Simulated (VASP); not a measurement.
# ZnS (F-43m) in VASP: notebook

Aim: see how the results for ZnS move with the level of theory and the settings. Levels: PBE-based screened hybrid with 20 % exact exchange, PBE-based screened hybrid with 5 % exact exchange. Tasks: single point.

All numbers are computed with VASP 6.6.1; they aren't measurements. Logs are shortened: lines on timing, memory, paths and dates and some standing lists are left out, and cuts for length are marked.

### 1 The cell of the first run

The structure is cubic, space group F-43m (No. 216). Conventional cell: a = 5.404 Å, b = 5.404 Å, c = 5.404 Å, α = 90.00°, β = 90.00°, γ = 90.00°. Within 3.1 Å of Zn (site symmetry -43m) lie 4 S at 2.34 Å. Within 3.1 Å of S (site symmetry -43m) lie 4 Zn at 2.34 Å.

### 2 Single point, PBE-based screened hybrid with 20 % exact exchange

The input, POSCAR:

```
ZnS
1.0
    0.0000000000      2.7020000000      2.7020000000
    2.7020000000      0.0000000000      2.7020000000
    2.7020000000      2.7020000000      0.0000000000
Zn S
1 1
Direct
    0.2500000000      0.2500000000      0.2500000000
    0.0000000000      0.0000000000      0.0000000000
```

The input, INCAR.step1:

```
SYSTEM = ZnS
PREC = Accurate
ENCUT = 400
EDIFF = 1E-5
ISMEAR = 0
SIGMA = 0.01
LREAL = .FALSE.
LASPH = .TRUE.
NELM = 120
ALGO = Normal
ISIF = 2
LWAVE = .TRUE.
LCHARG = .FALSE.
GGA = PE
NBANDS = 16
GGA_COMPAT = .FALSE.
```

The input, INCAR.step2:

```
SYSTEM = ZnS
PREC = Accurate
ENCUT = 400
EDIFF = 1E-6
ISMEAR = 0
SIGMA = 0.01
LREAL = .FALSE.
LASPH = .TRUE.
NELM = 120
ALGO = Normal
ISIF = 2
LWAVE = .FALSE.
LCHARG = .FALSE.
GGA = PE
LHFCALC = .TRUE.
AEXX = 0.2
HFSCREEN = 0.20786987370883472
PRECFOCK = Normal
ISTART = 1
NBANDS = 16
GGA_COMPAT = .FALSE.
```

The input, KPOINTS:

```
regular mesh
0
G
  2 2 2
  0 0 0
```

Potentials or basis: VASP PAW PBE potentials, release 64 (Zn, S).

The run is started by

```
cat potpaw_PBE.64/Zn/POTCAR potpaw_PBE.64/S/POTCAR > POTCAR
cp INCAR.step1 INCAR
mpirun -np 1 vasp_std > vasp.out
cp INCAR.step2 INCAR
mpirun -np 1 vasp_std > vasp.out
```

OUTCAR:

```text
SYSTEM = ZnS
   PREC = Accurate
   ENCUT = 400
   EDIFF = 1E-6
   ISMEAR = 0
   LREAL = .FALSE.
   LASPH = .TRUE.
   NELM = 120
   ISIF = 2
   GGA = PE
   LHFCALC = .TRUE.
   AEXX = 0.2
   HFSCREEN = 0.20786987370883472
   PRECFOCK = Normal
   ISTART = 1

 ion  position               nearest neighbor table
   1  0.250  0.250  0.250-   2 2.34   2 2.34   2 2.34   2 2.34
   2  0.000  0.000  0.000-   1 2.34   1 2.34   1 2.34   1 2.34

  LATTYP: Found a face centered cubic cell.
 ALAT       =     5.4040000000

  Lattice vectors:

 A1 = (   0.0000000000,   2.7020000000,   2.7020000000)
 A2 = (   2.7020000000,   0.0000000000,   2.7020000000)
 A3 = (   2.7020000000,   2.7020000000,   0.0000000000)

Analysis of symmetry for initial positions (statically):
=====================================================================
 Subroutine PRICEL returns:
 Original cell was already a primitive cell.

 Routine SETGRP: Setting up the symmetry group for a
 face centered cubic supercell.

 Subroutine GETGRP returns: Found 24 space group operations
 (whereof 24 operations were pure point group operations)
 out of a pool of 48 trial point group operations.

The static configuration has the point symmetry T_d .

Analysis of symmetry for dynamics (positions and initial velocities):
=====================================================================
 Subroutine PRICEL returns:
 Original cell was already a primitive cell.

 Routine SETGRP: Setting up the symmetry group for a
 face centered cubic supercell.

 Subroutine GETGRP returns: Found 24 space group operations
 (whereof 24 operations were pure point group operations)
 out of a pool of 48 trial point group operations.

The dynamic configuration has the point symmetry T_d .

 Subroutine INISYM returns: Found 24 space group operations
 (whereof 24 operations are pure point group operations),
 and found     1 'primitive' translations

----------------------------------------------------------------------------------------

                                     Primitive cell

  volume of cell :      39.4535

  direct lattice vectors                    reciprocal lattice vectors
     0.000000000  2.702000000  2.702000000    -0.185048113  0.185048113  0.185048113
     2.702000000  0.000000000  2.702000000     0.185048113 -0.185048113  0.185048113
     2.702000000  2.702000000  0.000000000     0.185048113  0.185048113 -0.185048113

  length of vectors
     3.821205046  3.821205046  3.821205046     0.320512733  0.320512733  0.320512733

  position of ions in fractional coordinates (direct lattice)
     0.250000000  0.250000000  0.250000000
     0.000000000  0.000000000  0.000000000

  ion indices of the primitive-cell ions
   primitive index   ion index
                 1           1
                 2           2

----------------------------------------------------------------------------------------

 KPOINTS: regular mesh

Automatic generation of k-mesh.
 Grid dimensions read from file:
 generate k-points for:    2    2    2

 Generating k-lattice:

  Cartesian coordinates                     Fractional coordinates (reciprocal lattice)
    -0.092524056  0.092524056  0.092524056     0.500000000  0.000000000  0.000000000
     0.092524056 -0.092524056  0.092524056     0.000000000  0.500000000  0.000000000
     0.092524056  0.092524056 -0.092524056     0.000000000  0.000000000  0.500000000

  Length of vectors
     0.160256366  0.160256366  0.160256366

  Shift w.r.t. Gamma in fractional coordinates (k-lattice)
     0.000000000  0.000000000  0.000000000

 Subroutine IBZKPT returns following result:
 ===========================================

 Found      3 irreducible k-points:

 Following reciprocal coordinates:
            Coordinates               Weight
  0.000000  0.000000  0.000000      1.000000
  0.500000  0.000000  0.000000      4.000000
  0.500000  0.500000  0.000000      3.000000
   k-points           NKPTS =      3   k-points in BZ     NKDIM =      8   number of bands    NBANDS=     16
   number of dos      NEDOS =    301   number of ions     NIONS =      2
   total plane-waves  NPLWV =  21952
   dimension x,y,z NGX =    28 NGY =   28 NGZ =   28
   dimension x,y,z NGXF=    56 NGYF=   56 NGZF=   56
   ions per type =               1   1
   NGX,Y,Z   is equivalent  to a cutoff of  12.18, 12.18, 12.18 a.u.
   NGXF,Y,Z  is equivalent  to a cutoff of  24.36, 24.36, 24.36 a.u.
 SYSTEM =  ZnS
   PREC   = accura    normal or accurate (medium, high low for compatibility)
   ISTART =      1    job   : 0-new  1-cont  2-samecut
   ICHARG =      0    charge: 1-file 2-atom 10-const
   ISPIN  =      1    spin polarized calculation?
   LNONCOLLINEAR =      F non collinear calculations
   LSORBIT =      F    spin-orbit coupling
   LASPH  =      T    aspherical Exc in radial PAW
   ENCUT  =  400.0 eV  29.40 Ry    5.42 a.u.   6.23  6.23  6.23*2*pi/ulx,y,z
   NELM   =    120;   NELMIN=  2; NELMDL=  0     # of ELM steps
   EDIFF  = 0.1E-05   stopping-criterion for ELM
   LREAL  =      F    real-space projection
   EDIFFG = 0.1E-04   stopping-criterion for IOM
   NSW    =      0    number of steps for IOM
   IBRION =     -1    ionic relax: 0-MD 1-quasi-New 2-CG
   NFREE  =      0    steps in history (QN), initial steepest desc. (CG)
   ISIF   =      2    stress and relaxation
   ISYM   =      3    0-nonsym 1-usesym 2-fastsym
   POTIM  = 0.5000    time-step for ionic-motion
   TEBEG  =    0.0;   TEEND  =   0.0 temperature during run
   PSTRESS=    0.0 pullay stress
   NELECT =      18.0000    total number of electrons
   NUPDOWN=      -1.0000    fix difference up-down
   EMIN   =  10.00;   EMAX   =-10.00  energy-range for DOS
   EFERMI =   0.00;   METHOD = LEGACY
   ISMEAR =     0;   SIGMA  =   0.01  broadening in eV -4-tet -1-fermi 0-gaus
   EFERMI_NEDOS =   21; number of points for ismear=-14 and -15
   IALGO  =     38    algorithm
   IMIX   =      1    mixing-type and parameters
     AMIX     =   0.40;   BMIX     =  1.00
     AMIX_MAG =   1.60;   BMIX_MAG =  1.00
  volume/ion in A,a.u.               =      19.73       133.12
  Fermi-wavevector in a.u.,A,eV,Ry     =   1.260290  2.381602 21.610537  1.588330
  Thomas-Fermi vector in A             =   2.393807
   LORBIT       =      0    0 simple, 1 ext, 2 COOP (PROOUT), +10 PAW based schemes
   GGA     = PE    functional components
   LHFCALC =     T    Hartree Fock is set to
   PRECFOCK=normal    Normal, Fast or Accurate (Low or Medium for compatibility)
   ENCUT4O =  -1.0   cutoff for four orbital integrals eV
   NKREDX  =     1    reduce k-point grid by
   NKREDY  =     1    reduce k-point grid by
   NKREDZ  =     1    reduce k-point grid by
   AEXX    =    0.2000 exact exchange contribution
   HFSCREEN=    0.2079 screening length (either q_TF or 0.3 A-1)
   HFSCREENC=   0.2079 screening length for correlation (either q_TF or 0.3 A-1)
   ENCUTFOCK=  -1.0 apply spherical cutoff to Coloumb kernel
   IVDW    =     0    specifies the selected vdW correction
   LEPSILON=     F    determine dielectric tensor
   LRPA    =     F    only Hartree local field effects (RPA)
 non-spin polarized calculation
 Gauss-broadening in eV      SIGMA  =   0.01
  energy-cutoff  :      400.00
  volume of cell :       39.45
 maximum number of plane-waves:       725
 NGX is ok and might be reduce to    28

 number of electron      18.0000000 magnetization

 Free energy of the ion-electron system (eV)
  ---------------------------------------------------
  ext. energy  EPLUGINS =         0.00000000
  ---------------------------------------------------
  free energy    TOTEN  =        -6.95701821 eV

  energy without entropy =       -6.95701821  energy(sigma->0) =       -6.95701821

 E-fermi :   1.8336     XC(G=0):  -8.1776

 val. band max:        1.7232738154   @ k =   0.0000   0.0000   0.0000
 cond. band min:       4.9441470352   @ k =   0.0000   0.0000   0.0000
 fundamental gap:      3.2208732198
 Fermi energy:         1.8336400083

 k-point     1 :       0.0000    0.0000    0.0000
  band No.  band energies     occupation
      1     -12.1981      2.00000
      2      -6.0540      2.00000
      3      -6.0540      2.00000
      4      -6.0540      2.00000
      5      -5.6223      2.00000
      6      -5.6223      2.00000
[... 8 lines left out ...]
     15      14.6063      0.00000
     16      14.7829      0.00000

 k-point     2 :       0.5000    0.0000    0.0000
  band No.  band energies     occupation
      1     -11.2026      2.00000
      2      -5.9480      2.00000
      3      -5.9480      2.00000
      4      -5.5965      2.00000
      5      -5.5965      2.00000
      6      -5.3829      2.00000
[... 8 lines left out ...]
     15      16.3983      0.00000
     16      16.3983      0.00000

 k-point     3 :       0.5000    0.5000    0.0000
  band No.  band energies     occupation
      1     -10.8704      2.00000
      2      -5.9406      2.00000
      3      -5.7516      2.00000
      4      -5.7516      2.00000
      5      -5.5542      2.00000
      6      -5.3401      2.00000
[... 8 lines left out ...]
     15      16.7174      0.00000
     16      17.5564      0.00000

------------------------ aborting loop because EDIFF is reached ----------------------------------------

  FORCE on cell =-STRESS in cart. coord.  units (eV):
  Direction    XX          YY          ZZ          XY          YZ          ZX
  --------------------------------------------------------------------------------------
  -------------------------------------------------------------------------------------
  Total        1.5204200      1.5204200      1.5204200     -0.0000000     -0.0000000     -0.0000000
  in kB       61.7430584     61.7430584     61.7430584     -0.0000000     -0.0000000     -0.0000000
  external PRESSURE =      61.7430584 kB  Pullay stress =       0.0000000 kB

 VOLUME and BASIS-vectors are now :
 -----------------------------------------------------------------------------
  energy-cutoff  :      400.00
  volume of cell :       39.45
      direct lattice vectors                 reciprocal lattice vectors
     0.000000000  2.702000000  2.702000000    -0.185048113  0.185048113  0.185048113
     2.702000000  0.000000000  2.702000000     0.185048113 -0.185048113  0.185048113
     2.702000000  2.702000000  0.000000000     0.185048113  0.185048113 -0.185048113

 POSITION                                       TOTAL-FORCE (eV/Angst)
 -----------------------------------------------------------------------------------
      1.35100      1.35100      1.35100         0.000000      0.000000      0.000000
      0.00000      0.00000      0.00000        -0.000000     -0.000000     -0.000000
 -----------------------------------------------------------------------------------
    total drift:                               -0.000434     -0.000200     -0.000110

  FREE ENERGIE OF THE ION-ELECTRON SYSTEM (eV)
  ---------------------------------------------------
  free  energy   TOTEN  =        -6.9570182075 eV

  energy  without entropy=       -6.9570182075  energy(sigma->0) =       -6.95701821
```

Run time: 27 s. Hardware: 1 thread of Intel Xeon (Emerald Rapids), shared host; peak memory 0.25 GiB.

Results:

```
Free energy            : -6.9570 eV
Pressure               : 6.2 GPa
Band gap on the k mesh : 3.22 eV
```

Caveat: the k points lie up to 1.01 Å⁻¹ apart; the PAW data sets were made with another functional, which shifts forces and pressure a little.

### 3 Single point, PBE-based screened hybrid with 5 % exact exchange

POSCAR is that of step 2.

The input, INCAR.step1:

```
PREC     = Accurate       # precision mode
ENCUT    = 400            # plane-wave cutoff, eV
EDIFF    = 1E-5           # SCF threshold, eV
ISMEAR   = 0              # smearing method
SIGMA    = 0.01           # smearing width, eV
LREAL    = F              # projectors in reciprocal space
LASPH    = T              # aspherical terms in the spheres
NELM     = 120            # most SCF steps
ALGO     = Normal         # electronic algorithm
ISIF     = 2              # what is computed and relaxed
LWAVE    = T              # write WAVECAR
GGA      = PE             # functional
NBANDS   = 16             # bands
GGA_COMPAT= F
```

The input, INCAR.step2:

```
PREC     = Accurate       # precision mode
ENCUT    = 400            # plane-wave cutoff, eV
EDIFF    = 1E-6           # SCF threshold, eV
ISMEAR   = 0              # smearing method
SIGMA    = 0.01           # smearing width, eV
LREAL    = F              # projectors in reciprocal space
LASPH    = T              # aspherical terms in the spheres
NELM     = 120            # most SCF steps
ALGO     = Normal         # electronic algorithm
ISIF     = 2              # what is computed and relaxed
LWAVE    = F              # write WAVECAR
LCHARG   = T              # write CHGCAR
GGA      = PE             # functional
LHFCALC  = T              # exact exchange
AEXX     = 0.05           # exact-exchange fraction
HFSCREEN = 0.20786987370883472 # screening, 1/A
PRECFOCK = Normal       
LELF     = T              # ELF
LVHAR    = T            
ISTART   = 1            
NBANDS   = 16             # bands
GGA_COMPAT= F
```

The input, KPOINTS:

```
regular mesh
0
Gamma
  2 2 2
```

Potentials or basis: VASP PAW PBE potentials, release 64 (Zn, S).

The run is started by

```
cat potpaw_PBE.64/Zn/POTCAR potpaw_PBE.64/S/POTCAR > POTCAR
cp INCAR.step1 INCAR
mpirun -np 1 vasp_std > vasp.out
cp INCAR.step2 INCAR
mpirun -np 1 vasp_std > vasp.out
```

Wall time 27 s (1 thread of Intel Xeon 8481C, shared host); peak memory 0.25 GiB.

The run converged. Its results:

- Free energy: -5.9177 eV
- Pressure: 7.0 GPa
- Band gap on the k mesh: 2.30 eV

Levels at points of the mesh, in eV from the valence-band top:
| k point | band 7 | band 8 | band 9 | band 10 | band 11 | band 12 |
| --- | --- | --- | --- | --- | --- | --- |
| (0.00, 0.00, 0.00) | 0.00 | 0.00 | 0.00 | 2.30 | 6.47 | 6.47 |
| (0.50, 0.00, 0.00) | -5.44 | -0.90 | -0.90 | 3.44 | 7.00 | 7.00 |
| (0.50, 0.50, 0.00) | -4.82 | -2.29 | -2.29 | 3.45 | 4.18 | 11.34 |

Caveat: the k points lie up to 1.01 Å⁻¹ apart; the PAW data sets were made with another functional, which shifts forces and pressure a little.
